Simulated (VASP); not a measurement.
The system is SbAu.

```xyz
2
Lattice="0.0000 3.1060 3.1060 3.1060 0.0000 3.1060 3.1060 3.1060 0.0000" Properties=species:S:1:pos:R:3 pbc="T T T"
Au    0.0000    0.0000    0.0000
Sb    1.5530    1.5530    1.5530
```

Base run:

- Program: VASP 6.6.1
- Functional: PBE
- Potentials or basis: VASP PAW PBE potentials, release 64 (Au, Sb)
- Cutoff: 500 eV
- k mesh: 6 × 6 × 6
- Occupations: gaussian, width 0.05 eV
- Spin: no spin polarisation

Its results: band gap on the k mesh zero (bands 8 and 9 overlap by 3.67 eV); pressure -0.1 GPa.

Question: The run is repeated on the same cell with these changes: functional from PBE to r2SCAN; cutoff from 500 eV to 550 eV; k mesh from 6 × 6 × 6 to 10 × 10 × 10. What comes out?

Answer: Band gap on the k mesh zero (bands 8 and 9 overlap by 3.86 eV); pressure -2.3 GPa.

Several settings changed at once.

Caveats: spin-orbit coupling is left out, which moves the levels of the heavy elements; the PAW data sets were made with another functional, which shifts forces and pressure a little (at least some runs).

Wall-clock times with 2 atoms in the input: PBE single point, 11 s on one MPI rank of Intel Xeon 8481C; r2SCAN single point, 2.1 min on one MPI rank of Intel Xeon (Emerald Rapids). Launch command: `mpirun -np 1 vasp_std > vasp.out`. Each time covers all that its run computed. The hosts were shared with other jobs.
